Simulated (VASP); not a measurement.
# Y (Fd-3m) in VASP: notebook

The runs below take Y through single point, with PBE.

All numbers are computed with VASP 6.6.1; they aren't measurements. Logs are shortened: lines on timing, memory, paths and dates and some standing lists are left out, and cuts for length are marked.

## Step 1: The cell of the first run

The structure is cubic, space group Fd-3m (No. 227). The conventional cell has a = 6.474 Å, b = 6.474 Å, c = 6.474 Å, α = 90.00°, β = 90.00°, γ = 90.00°. Y (site symmetry -43m) has 4 Y at 2.80 Å within 3.7 Å.

This isn't the form of Y at room conditions, which is hcp.

## Step 2: Single point, PBE (33.92 Å³/atom)

File INCAR:

```
PREC = Accurate
ENCUT = 520
EDIFF = 1E-7
ISMEAR = -1
SIGMA = 0.1
LREAL = False
LASPH = True
NELM = 80
ALGO = Normal
ISIF = 2
LWAVE = False
LCHARG = False
GGA = PE
NBANDS = 18
```

File KPOINTS:

```
Automatic mesh
0
Gamma
  11 11 11
```

File POSCAR:

```
Y
1.0
    0.0000000000      3.2371752837      3.2371752837
    3.2371752837      0.0000000000      3.2371752837
    3.2371752837      3.2371752837      0.0000000000
Y
2
Direct
   -0.1250000000     -0.1250000000     -0.1250000000
    0.1250000000      0.1250000000      0.1250000000
```

Potentials or basis: VASP PAW PBE potentials, release 64 (Y_sv).

Started as:

```bash
> cat potpaw_PBE.64/Y_sv/POTCAR > POTCAR
> mpirun -np 1 vasp_std > vasp.out
```

OUTCAR:

```text
PREC = Accurate
   ENCUT = 520
   EDIFF = 1E-7
   ISMEAR = -1
   LREAL = False
   LASPH = True
   NELM = 80
   ISIF = 2
   GGA = PE

 ion  position               nearest neighbor table
   1  0.875  0.875  0.875-   2 2.80   2 2.80   2 2.80   2 2.80
   2  0.125  0.125  0.125-   1 2.80   1 2.80   1 2.80   1 2.80

  LATTYP: Found a face centered cubic cell.
 ALAT       =     6.4743505674

  Lattice vectors:

 A1 = (   0.0000000000,   3.2371752837,   3.2371752837)
 A2 = (   3.2371752837,   0.0000000000,   3.2371752837)
 A3 = (   3.2371752837,   3.2371752837,   0.0000000000)

Analysis of symmetry for initial positions (statically):
=====================================================================
 Subroutine PRICEL returns:
 Original cell was already a primitive cell.

 Routine SETGRP: Setting up the symmetry group for a
 face centered cubic supercell.

 Subroutine GETGRP returns: Found 48 space group operations
 (whereof 12 operations were pure point group operations)
 out of a pool of 48 trial point group operations.

The static configuration has the point symmetry D_3d.
 The point group associated with its full space group is O_h .

Analysis of symmetry for dynamics (positions and initial velocities):
=====================================================================
 Subroutine PRICEL returns:
 Original cell was already a primitive cell.

 Routine SETGRP: Setting up the symmetry group for a
 face centered cubic supercell.

 Subroutine GETGRP returns: Found 48 space group operations
 (whereof 12 operations were pure point group operations)
 out of a pool of 48 trial point group operations.

The dynamic configuration has the point symmetry D_3d.
 The point group associated with its full space group is O_h .

 Subroutine INISYM returns: Found 48 space group operations
 (whereof 12 operations are pure point group operations),
 and found     1 'primitive' translations

----------------------------------------------------------------------------------------

                                     Primitive cell

  volume of cell :      67.8467

  direct lattice vectors                    reciprocal lattice vectors
     0.000000000  3.237175284  3.237175284    -0.154455646  0.154455646  0.154455646
     3.237175284  0.000000000  3.237175284     0.154455646 -0.154455646  0.154455646
     3.237175284  3.237175284  0.000000000     0.154455646  0.154455646 -0.154455646

  length of vectors
     4.578057190  4.578057190  4.578057190     0.267525027  0.267525027  0.267525027

  position of ions in fractional coordinates (direct lattice)
     0.875000000  0.875000000  0.875000000
     0.125000000  0.125000000  0.125000000

  ion indices of the primitive-cell ions
   primitive index   ion index
                 1           1
                 2           2

----------------------------------------------------------------------------------------

 KPOINTS: Automatic mesh

Automatic generation of k-mesh.
 Grid dimensions read from file:
 generate k-points for:   11   11   11

 Generating k-lattice:

  Cartesian coordinates                     Fractional coordinates (reciprocal lattice)
    -0.014041422  0.014041422  0.014041422     0.090909091  0.000000000  0.000000000
     0.014041422 -0.014041422  0.014041422     0.000000000  0.090909091  0.000000000
     0.014041422  0.014041422 -0.014041422     0.000000000  0.000000000  0.090909091

  Length of vectors
     0.024320457  0.024320457  0.024320457

  Shift w.r.t. Gamma in fractional coordinates (k-lattice)
     0.000000000  0.000000000  0.000000000

 Subroutine IBZKPT returns following result:
 ===========================================

 Found     56 irreducible k-points:

 Following reciprocal coordinates:
            Coordinates               Weight
  0.000000  0.000000  0.000000      1.000000
  0.090909  0.000000  0.000000      8.000000
  0.181818  0.000000  0.000000      8.000000
  0.272727  0.000000  0.000000      8.000000
  0.363636  0.000000  0.000000      8.000000
  0.454545  0.000000  0.000000      8.000000
[... 16 lines left out ...]
 -0.272727  0.181818  0.000000     24.000000
 -0.181818  0.181818  0.000000     12.000000
 [... further k-points ...]
   k-points           NKPTS =     56   k-points in BZ     NKDIM =     56   number of bands    NBANDS=     18
   number of dos      NEDOS =    301   number of ions     NIONS =      2
   total plane-waves  NPLWV =  46656
   dimension x,y,z NGX =    36 NGY =   36 NGZ =   36
   dimension x,y,z NGXF=    72 NGYF=   72 NGZF=   72
   ions per type =               2
   NGX,Y,Z   is equivalent  to a cutoff of  13.07, 13.07, 13.07 a.u.
   NGXF,Y,Z  is equivalent  to a cutoff of  26.15, 26.15, 26.15 a.u.
 SYSTEM =  unknown system
   PREC   = accura    normal or accurate (medium, high low for compatibility)
   ISTART =      0    job   : 0-new  1-cont  2-samecut
   ICHARG =      2    charge: 1-file 2-atom 10-const
   ISPIN  =      1    spin polarized calculation?
   LNONCOLLINEAR =      F non collinear calculations
   LSORBIT =      F    spin-orbit coupling
   LASPH  =      T    aspherical Exc in radial PAW
   ENCUT  =  520.0 eV  38.22 Ry    6.18 a.u.   8.51  8.51  8.51*2*pi/ulx,y,z
   NELM   =     80;   NELMIN=  2; NELMDL= -5     # of ELM steps
   EDIFF  = 0.1E-06   stopping-criterion for ELM
   LREAL  =      F    real-space projection
   EDIFFG = 0.1E-05   stopping-criterion for IOM
   NSW    =      0    number of steps for IOM
   IBRION =     -1    ionic relax: 0-MD 1-quasi-New 2-CG
   NFREE  =      0    steps in history (QN), initial steepest desc. (CG)
   ISIF   =      2    stress and relaxation
   ISYM   =      2    0-nonsym 1-usesym 2-fastsym
   POTIM  = 0.5000    time-step for ionic-motion
   TEBEG  =    0.0;   TEEND  =   0.0 temperature during run
   PSTRESS=    0.0 pullay stress
   NELECT =      22.0000    total number of electrons
   NUPDOWN=      -1.0000    fix difference up-down
   EMIN   =  10.00;   EMAX   =-10.00  energy-range for DOS
   EFERMI =   0.00;   METHOD = LEGACY
   ISMEAR =    -1;   SIGMA  =   0.10  broadening in eV -4-tet -1-fermi 0-gaus
   EFERMI_NEDOS =   21; number of points for ismear=-14 and -15
   IALGO  =     38    algorithm
   IMIX   =      4    mixing-type and parameters
     AMIX     =   0.40;   BMIX     =  1.00
     AMIX_MAG =   1.60;   BMIX_MAG =  1.00
  volume/ion in A,a.u.               =      33.92       228.93
  Fermi-wavevector in a.u.,A,eV,Ry     =   1.124707  2.125389 17.210914  1.264966
  Thomas-Fermi vector in A             =   2.261381
   LORBIT       =      0    0 simple, 1 ext, 2 COOP (PROOUT), +10 PAW based schemes
   GGA     = PE    functional components
   LHFCALC =     F    Hartree Fock is set to
   AEXX    =    0.0000 exact exchange contribution
   IVDW    =     0    specifies the selected vdW correction
   LEPSILON=     F    determine dielectric tensor
   LRPA    =     F    only Hartree local field effects (RPA)
 non-spin polarized calculation
  energy-cutoff  :      520.00
  volume of cell :       67.85
 maximum number of plane-waves:      1851
 NGX is ok and might be reduce to    36

 number of electron      22.0000000 magnetization

 Free energy of the ion-electron system (eV)
  ---------------------------------------------------
  ext. energy  EPLUGINS =         0.00000000
  ---------------------------------------------------
  free energy    TOTEN  =        -8.74493428 eV

  energy without entropy =       -8.62365687  energy(sigma->0) =       -8.68429557

 E-fermi :   2.4392     XC(G=0):  -9.0973

 val. band max:        2.4316858029   @ k =  -0.3636   0.3636   0.1818
 cond. band min:       2.4779856568   @ k =  -0.4545   0.2727   0.0000
 fundamental gap:      0.0462998539
 Fermi energy:         2.4391734452

 k-point     1 :       0.0000    0.0000    0.0000
  band No.  band energies     occupation
      1     -40.7057      2.00000
      2     -40.0528      2.00000
      3     -21.0406      2.00000
      4     -21.0406      2.00000
      5     -21.0406      2.00000
      6     -19.9470      2.00000
[... 10 lines left out ...]
     17       5.0407      0.00000
     18       8.8089      0.00000

 k-point     2 :       0.0909    0.0000    0.0000
  band No.  band energies     occupation
      1     -40.6962      2.00000
      2     -40.0631      2.00000
      3     -21.0527      2.00000
      4     -21.0527      2.00000
      5     -21.0416      2.00000
      6     -19.9466      2.00000
[... 10 lines left out ...]
     17       5.0104      0.00000
     18       8.7696      0.00000

 k-point     3 :       0.1818    0.0000    0.0000
  band No.  band energies     occupation
      1     -40.6690      2.00000
      2     -40.0923      2.00000
      3     -21.0838      2.00000
      4     -21.0838      2.00000
      5     -21.0450      2.00000
      6     -19.9445      2.00000
[... 10 lines left out ...]
     17       5.0052      0.00000
     18       8.6473      0.00000

 k-point     4 :       0.2727    0.0000    0.0000
  band No.  band energies     occupation
      1     -40.6286      2.00000
      2     -40.1353      2.00000
      3     -21.1220      2.00000
      4     -21.1220      2.00000
      5     -21.0509      2.00000
      6     -19.9397      2.00000
[... 375 lines left out ...]
      4     -21.1926      2.00000
      5     -20.8867      2.00000
      6     -20.0989      2.00000
[... 10 lines left out ...]
     17       5.9979      0.00000
     18       6.6842      0.00000

 k-point    23 :      -0.2727    0.1818    0.0000
  band No.  band energies     occupation
      1     -40.5689      2.00000
      2     -40.1980      2.00000
      3     -21.2640      2.00000
      4     -21.1577      2.00000
      5     -20.9230      2.00000
      6     -20.0633      2.00000
[... 10 lines left out ...]
     17       5.5918      0.00000
     18       6.9528      0.00000

 k-point    24 :      -0.1818    0.1818    0.0000
  band No.  band energies     occupation
      1     -40.6132      2.00000
      2     -40.1515      2.00000
      3     -21.2115      2.00000
      4     -21.1198      2.00000
      5     -20.9688      2.00000
      6     -20.0194      2.00000
[... 10 lines left out ...]
     17       5.1562      0.00000
     18       7.5587      0.00000

 [... further k-points ...]

------------------------ aborting loop because EDIFF is reached ----------------------------------------

  FORCE on cell =-STRESS in cart. coord.  units (eV):
  Direction    XX          YY          ZZ          XY          YZ          ZX
  --------------------------------------------------------------------------------------
  -------------------------------------------------------------------------------------
  Total        1.6184985      1.6184985      1.6184985     -0.0000000     -0.0000000      0.0000000
  in kB       38.2203133     38.2203133     38.2203133     -0.0000000     -0.0000000      0.0000000
  external PRESSURE =      38.2203133 kB  Pullay stress =       0.0000000 kB

 VOLUME and BASIS-vectors are now :
 -----------------------------------------------------------------------------
  energy-cutoff  :      520.00
  volume of cell :       67.85
      direct lattice vectors                 reciprocal lattice vectors
     0.000000000  3.237175284  3.237175284    -0.154455646  0.154455646  0.154455646
     3.237175284  0.000000000  3.237175284     0.154455646 -0.154455646  0.154455646
     3.237175284  3.237175284  0.000000000     0.154455646  0.154455646 -0.154455646

 POSITION                                       TOTAL-FORCE (eV/Angst)
 -----------------------------------------------------------------------------------
      5.66506      5.66506      5.66506         0.000000      0.000000      0.000000
      0.80929      0.80929      0.80929        -0.000000     -0.000000     -0.000000
 -----------------------------------------------------------------------------------
    total drift:                                0.000000      0.000000      0.000000

  FREE ENERGIE OF THE ION-ELECTRON SYSTEM (eV)
  ---------------------------------------------------
  free  energy   TOTEN  =        -8.7449342758 eV

  energy  without entropy=       -8.6236568714  energy(sigma->0) =       -8.68429557
```

Wall time 2 min (1 thread of Oxide Virtual Turin-like, shared host); peak memory 0.21 GiB.

Results:

| Item | Value |
| --- | --- |
| Free energy | -8.7449 eV |
| Pressure | 3.8 GPa |
| Band gap on the k mesh | zero (bands 11 and 12 overlap by 0.90 eV) |

Levels at points of the mesh, in eV from the Fermi level:
```tsv
k point	band 7	band 8	band 9	band 10	band 11	band 12	band 13	band 14	band 15	band 16
(0.00, 0.00, 0.00)	-22.39	-22.39	-3.83	-0.31	-0.31	0.69	0.69	0.69	2.60	2.60
```

Caveat: the cell stands under pressure.

## Step 3: Single point, PBE (37.49 Å³/atom)

This run uses another cell than the first one, of 37.49 Å³/atom.

File INCAR:

```
SYSTEM = Y
  PREC = Accurate
  ENCUT = 520
  EDIFF = 1E-6
  ISMEAR = -1
  SIGMA = 0.1
  LREAL = .False.
  LASPH = .True.
  NELM = 100
  ALGO = Normal
  ISIF = 2
  LWAVE = .False.
  LCHARG = .False.
  GGA = PE
  NBANDS = 18
```

File KPOINTS:

```
regular mesh
0
Gamma
  11 11 11
  0 0 0
```

File POSCAR:

```
Y
1.0
    0.0000000000      3.3469928178      3.3469928178
    3.3469928178      0.0000000000      3.3469928178
    3.3469928178      3.3469928178      0.0000000000
Y
2
Direct
   -0.1250000000     -0.1250000000     -0.1250000000
    0.1250000000      0.1250000000      0.1250000000
```

Potentials or basis: VASP PAW PBE potentials, release 64 (Y_sv).

Started as:

```bash
> cat potpaw_PBE.64/Y_sv/POTCAR > POTCAR
> mpirun -np 1 vasp_std > vasp.out
```

OUTCAR:

```text
SYSTEM = Y
   PREC = Accurate
   ENCUT = 520
   EDIFF = 1E-6
   ISMEAR = -1
   LREAL = .False.
   LASPH = .True.
   NELM = 100
   ISIF = 2
   GGA = PE

 ion  position               nearest neighbor table
   1  0.875  0.875  0.875-   2 2.90   2 2.90   2 2.90   2 2.90
   2  0.125  0.125  0.125-   1 2.90   1 2.90   1 2.90   1 2.90

  LATTYP: Found a face centered cubic cell.
 ALAT       =     6.6939856356

  Lattice vectors:

 A1 = (   0.0000000000,   3.3469928178,   3.3469928178)
[... 690 lines left out ...]

------------------------ aborting loop because EDIFF is reached ----------------------------------------

  FORCE on cell =-STRESS in cart. coord.  units (eV):
  Direction    XX          YY          ZZ          XY          YZ          ZX
  --------------------------------------------------------------------------------------
  -------------------------------------------------------------------------------------
  Total        1.1214112      1.1214112      1.1214112     -0.0000000     -0.0000000      0.0000000
  in kB       23.9596872     23.9596872     23.9596872     -0.0000000     -0.0000000      0.0000000
  external PRESSURE =      23.9596872 kB  Pullay stress =       0.0000000 kB

 VOLUME and BASIS-vectors are now :
 -----------------------------------------------------------------------------
  energy-cutoff  :      520.00
  volume of cell :       74.99
      direct lattice vectors                 reciprocal lattice vectors
     0.000000000  3.346992818  3.346992818    -0.149387832  0.149387832  0.149387832
     3.346992818  0.000000000  3.346992818     0.149387832 -0.149387832  0.149387832
     3.346992818  3.346992818  0.000000000     0.149387832  0.149387832 -0.149387832

 POSITION                                       TOTAL-FORCE (eV/Angst)
 -----------------------------------------------------------------------------------
      5.85724      5.85724      5.85724         0.000000     -0.000000      0.000000
      0.83675      0.83675      0.83675        -0.000000      0.000000     -0.000000
 -----------------------------------------------------------------------------------
    total drift:                               -0.000000      0.000000      0.000000

  FREE ENERGIE OF THE ION-ELECTRON SYSTEM (eV)
  ---------------------------------------------------
  free  energy   TOTEN  =        -8.8840931030 eV

  energy  without entropy=       -8.7574805542  energy(sigma->0) =       -8.82078683
```

OSZICAR:

```text
N       E                     dE             d eps       ncg     rms          rms(c)
DAV:   1     0.936025220546E+02    0.93603E+02   -0.11176E+04  2016   0.113E+03
DAV:   2    -0.162923442447E+01   -0.95232E+02   -0.93592E+02  2588   0.262E+02
DAV:   3    -0.889619417781E+01   -0.72670E+01   -0.70525E+01  3702   0.418E+01
DAV:   4    -0.912965428103E+01   -0.23346E+00   -0.23070E+00  2490   0.739E+00
DAV:   5    -0.913603717891E+01   -0.63829E-02   -0.63760E-02  2718   0.101E+00    0.182E+01
DAV:   6    -0.887548012223E+01    0.26056E+00   -0.58363E-01  2150   0.341E+00    0.106E+01
DAV:   7    -0.888689168602E+01   -0.11412E-01   -0.62457E-01  3166   0.324E+00    0.162E+00
DAV:   8    -0.888431588613E+01    0.25758E-02   -0.89386E-02  2394   0.161E+00    0.506E-01
DAV:   9    -0.888422158713E+01    0.94299E-04   -0.48517E-03  2440   0.416E-01    0.178E-01
DAV:  10    -0.888409103280E+01    0.13055E-03   -0.75582E-04  2766   0.186E-01    0.275E-02
DAV:  11    -0.888409869607E+01   -0.76633E-05   -0.14074E-04  2954   0.655E-02    0.276E-02
DAV:  12    -0.888409344925E+01    0.52468E-05   -0.20700E-05  2166   0.332E-02    0.387E-03
DAV:  13    -0.888409310303E+01    0.34622E-06   -0.10039E-06  1480   0.662E-03
   1 F= -.88840931E+01 E0= -.88207868E+01  d E =-.126613E+00
```

stdout:

```text
POSCAR found type information on POSCAR Y
 POSCAR found :  1 types and       2 ions
 scaLAPACK will be used
 LDA part: xc-table for (Slater+PW92), standard interpolation
 POSCAR, INCAR and KPOINTS ok, starting setup
 FFT: planning ... GRIDC
 FFT: planning ... GRID_SOFT
 FFT: planning ... GRID
 WAVECAR not read
 entering main loop
```

Run time: 2.1 min. Hardware: 1 thread of Oxide Virtual Turin-like, shared host; peak memory 0.22 GiB.

Results:

```yaml
Free_energy: -8.8841 eV
Pressure: 2.4 GPa
Band_gap_on_the_k_mesh: zero (bands 11 and 12 overlap by 0.83 eV)
```

## Step 4: Single point, PBE (37.49 Å³/atom)

This run uses another cell than the first one, of 37.49 Å³/atom.

File INCAR:

```
PREC = Accurate ; ENCUT = 520
EDIFF = 1E-6 ; ISMEAR = -1
SIGMA = 0.1 ; LREAL = F
LASPH = T ; NELM = 100
ALGO = Normal ; ISIF = 2
LWAVE = F ; LCHARG = F
GGA = PE ; NBANDS = 18
```

File KPOINTS:

```
regular mesh
0
Gamma
  11 11 11
```

POSCAR is that of step 3.

Started as:

```bash
> cat potpaw_PBE.64/Y_sv/POTCAR > POTCAR
> mpirun -np 1 vasp_std > vasp.out
```

Run time: 2.4 min. Hardware: 1 thread of Oxide Virtual Turin-like, shared host; peak memory 0.21 GiB.

It converged, with:

```
Free energy            : -8.8841 eV
Pressure               : 2.4 GPa
Band gap on the k mesh : zero (bands 11 and 12 overlap by 0.83 eV)
```

Levels at points of the mesh, in eV from the Fermi level:
| k point | band 9 | band 10 | band 11 | band 12 | band 13 | band 14 |
| --- | --- | --- | --- | --- | --- | --- |
| (0.00, 0.00, 0.00) | -3.75 | -0.17 | -0.17 | 0.61 | 0.61 | 0.61 |

The gap in the log of VASP goes by the Fermi energy; the results here count the filled bands.